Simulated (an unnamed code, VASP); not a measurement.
# SiO2 in VASP and in the unnamed code

INCAR

```
PREC = Accurate
ENCUT = 520
EDIFF = 1E-6
ISMEAR = -1
SIGMA = 0.05
LREAL = False
LASPH = True
NELM = 60
ALGO = Normal
ISIF = 2
LWAVE = False
LCHARG = False
GGA = PS
NBANDS = 25
```

The input KPOINTS:

```
regular mesh
0
Gamma
  6 6 10
```

POSCAR

```
SiO2
1.0
    4.2331690000      0.0000000000      0.0000000000
    0.0000000000      4.2331690000      0.0000000000
    0.0000000000      0.0000000000      2.6934950000
Si O
2 4
Direct
    0.0001840000      0.0022290000     -0.0061040000
    0.5033150000      0.5020160000      0.5105560000
    0.8094830000      0.1958540000      0.4786810000
    0.2940330000      0.3152430000      0.0004530000
    0.1947930000      0.8069900000      0.4993930000
    0.7058880000      0.6901510000      0.0177090000
```

Contents of input.yaml:

```yaml
crystal:
  lattice:
    - [4.233169, 0.0, 0.0]
    - [0.0, 4.233169, 0.0]
    - [0.0, 0.0, 2.693495]
  atoms:
    - { symbol: Si, position: [0.000184, 0.002229, -0.006104] }
    - { symbol: Si, position: [0.503315, 0.502016, 0.510556] }
    - { symbol: O, position: [0.809483, 0.195854, 0.478681] }
    - { symbol: O, position: [0.294033, 0.315243, 0.000453] }
    - { symbol: O, position: [0.194793, 0.80699, 0.499393] }
    - { symbol: O, position: [0.705888, 0.690151, 0.017709] }
kpoints:
  mp_grid: { grid: [6, 6, 10] }
scf:
  occupations: { method: fermi_dirac, width: 0.05 }
hamiltonian:
  xc: pbesol
  pseudopotentials: { kind: all_electron, lapw: { basis_error: 0.001 } }
output:
  forces: true
  stress: true
  eigenvalues: true
  populations: true
```

Change from the starting cell: atoms moved at random, drawn with an rms of 0.05 Å.

Alike in both runs: task single point; functional PBEsol; k mesh 6 × 6 × 10; occupations fermi-dirac, width 0.05 eV; no spin polarisation.

|  | VASP | unnamed code |
| --- | --- | --- |
| version | VASP 6.6.1 | unnamed code |
| potentials or method | VASP PAW PBE potentials, release 64 (Si, O), cutoff 520 eV | all-electron LAPW, scalar-relativistic |

The unnamed code gave:

- gap on the k mesh at the Fermi level (eV): 4.88
- least direct gap on the mesh (eV): 4.88
- pressure (GPa): -7.2
- traceless stress, the component that is largest in VASP (GPa): -1.56
- rms of the force components (eV/Å): 0.539

Problem. Which values does VASP return?

Solution. gap on the k mesh at the Fermi level (eV): 4.87; least direct gap on the mesh (eV): 4.87; pressure (GPa): -6.6; traceless stress, the component that is largest in VASP (GPa): -1.82; rms of the force components (eV/Å): 0.539.

VASP's potentials were made for PBE, not for PBEsol. Atom by atom the forces differ by 0.018 eV/Å (rms over components). The unnamed code ran all-electron here, and VASP with PAW potentials.

Time and hardware:

- unnamed code: 98 s of wall time on 4 threads of an Arm Neoverse V1, started by `dft run input.yaml --threads 4 --pin off --max-ram 12288MiB --backend cpu --events-out ev --progress --plain --runs-dir out`.

Each time is that of a single run on a host shared with other jobs, which can slow it. A run may also have computed things that aren't shown. The unnamed code was a development build. These times show the scale of the cost.
